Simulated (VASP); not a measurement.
Al2Pt:

```
CELL_PARAMETERS angstrom
0.00000 2.95500 2.95500
2.95500 0.00000 2.95500
2.95500 2.95500 0.00000
ATOMIC_POSITIONS crystal
Al 0.25000 0.25000 0.25000
Al 0.75000 0.75000 0.75000
Pt 0.00000 0.00000 0.00000
```

```yaml
Program: VASP 6.6.1
Task: relaxation of cell and atoms
Functional: PBE
Potentials_or_basis: VASP PAW PBE potentials, release 64 (Al, Pt)
Cutoff: 500 eV
k_mesh: 11 × 11 × 11
Occupations: fermi-dirac, width 0.05 eV
Spin: no spin polarisation
```

At the start: pressure 2.3 GPa; volume 17.20 Å³/atom.

Problem. Where does the relaxation end?

Solution. Over 3 steps the energy falls by 2.2 meV/atom and the volume is 17.50 Å³/atom (+1.8 %); space group Fm-3m (No. 225, to 0.1 Å) before and after.

The path:
```csv
step,energy change (eV),largest force (eV/Å),pressure (GPa),volume (Å³)
1,0.0000,0.0000,2.35,51.61
2,0.0009,0.0000,-2.33,53.51
3,-0.0065,0.0000,0.01,52.51
```

Final structure:
```
CELL_PARAMETERS angstrom
0.00000 2.97220 2.97220
2.97220 0.00000 2.97220
2.97220 2.97220 0.00000
ATOMIC_POSITIONS crystal
Al 0.25000 0.25000 0.25000
Al 0.75000 0.75000 0.75000
Pt 0.00000 0.00000 0.00000
```

Cost: the PBE cell relaxation behind this (3 atoms in its input) needed 57 s of wall time on one MPI rank of AMD EPYC 7R13 (Zen 3). Launch command: `mpirun -np 1 vasp_std > vasp.out`. The host was shared, so the time is rough.
